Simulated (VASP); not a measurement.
**Pt: single point with PBEsol+D3(BJ)**

The system is Pt.

```
Pt
1.0
     0.00000    1.94124    1.94124
     1.94124    0.00000    1.94124
     1.94124    1.94124    0.00000
Pt
1
Cartesian
  0.0000 0.0000 0.0000
```

| Item | Value |
| --- | --- |
| Program | VASP 6.6.1 |
| Task | single point |
| Functional | PBEsol |
| Dispersion | D3(BJ) |
| Potentials or basis | VASP PAW PBE potentials, release 64 (Pt) |
| Cutoff | 500 eV |
| k mesh | 10 × 10 × 10 |
| Occupations | methfessel-paxton, width 0.05 eV |
| Spin | no spin polarisation |

```
Pressure                   : -0.4 GPa
Band gap on the k mesh     : zero (bands 5 and 6 overlap by 2.32 eV)
Dispersion energy per atom : -0.772 eV
```

Levels at points of the mesh, in eV from the Fermi level:
| k point | band 3 | band 4 | band 5 | band 6 | band 7 | band 8 |
| --- | --- | --- | --- | --- | --- | --- |
| (0.00, 0.00, 0.00) | -4.03 | -4.03 | -1.74 | -1.74 | 14.50 | 19.63 |
| (0.50, 0.00, 0.00) | -4.10 | -0.71 | 0.02 | 0.02 | 6.01 | 14.06 |
| (0.50, 0.50, 0.00) | -0.01 | 0.50 | 0.50 | 1.62 | 9.13 | 11.39 |

It took 7.6 s on 1 thread of Intel Xeon 8481C, with other jobs on the host, peak memory 0.13 GiB.

Caveat: the PAW data sets were made with another functional, which shifts forces and pressure a little; spin-orbit coupling is left out, which moves the levels of the heavy elements.
